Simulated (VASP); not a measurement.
Here is a VASP 6.6.1 calculation.

Contents of INCAR:

```
SYSTEM = Ta
PREC = Accurate
ENCUT = 520
EDIFF = 1E-6
ISMEAR = 0
SIGMA = 0.15
LREAL = .False.
LASPH = .True.
NELM = 100
ALGO = Fast
ISIF = 2
LWAVE = .False.
LCHARG = .False.
GGA = PS
NBANDS = 12
```

Contents of KPOINTS:

```
Automatic mesh
0
Gamma
  20 20 20
  0 0 0
```

The input POSCAR:

```
Ta
1.0
   -1.5790365000      1.5790365000      1.6512800000
    1.5790365000     -1.5790365000      1.6512800000
    1.7235235000      1.7235235000     -1.6512800000
Ta
1
Direct
    0.0000000000      0.0000000000      0.0000000000
```

Potentials or basis: VASP PAW PBE potentials, release 64 (Ta_pv).

Launch:

```sh
$ cat potpaw_PBE.64/Ta_pv/POTCAR > POTCAR
$ mpirun -np 1 vasp_std > vasp.out
```

**Question.** Predict the band gap on the k mesh.

**Answer.** Zero (an odd number of electrons rules out a gap without spin polarisation).

**Question.** Estimate the pressure.

**Answer.** -2.8 GPa.

Stress tensor (GPa, compression positive):
```
-3.14 -5.52  0.00
-5.52 -3.14  0.00
 0.00  0.00 -2.19
```

Caveat: the cell differs from its parent crystal (strain +0.0875 x Voigt [0, 0, 0, 0, 0, 1]); the PAW data sets were made with another functional, which shifts forces and pressure a little; spin-orbit coupling is left out, which moves the levels of the heavy elements.

The PBEsol single point behind this took 68 s of wall time on one MPI rank of Intel Xeon 6975P-C (Granite Rapids). The host was shared, so the time is rough.
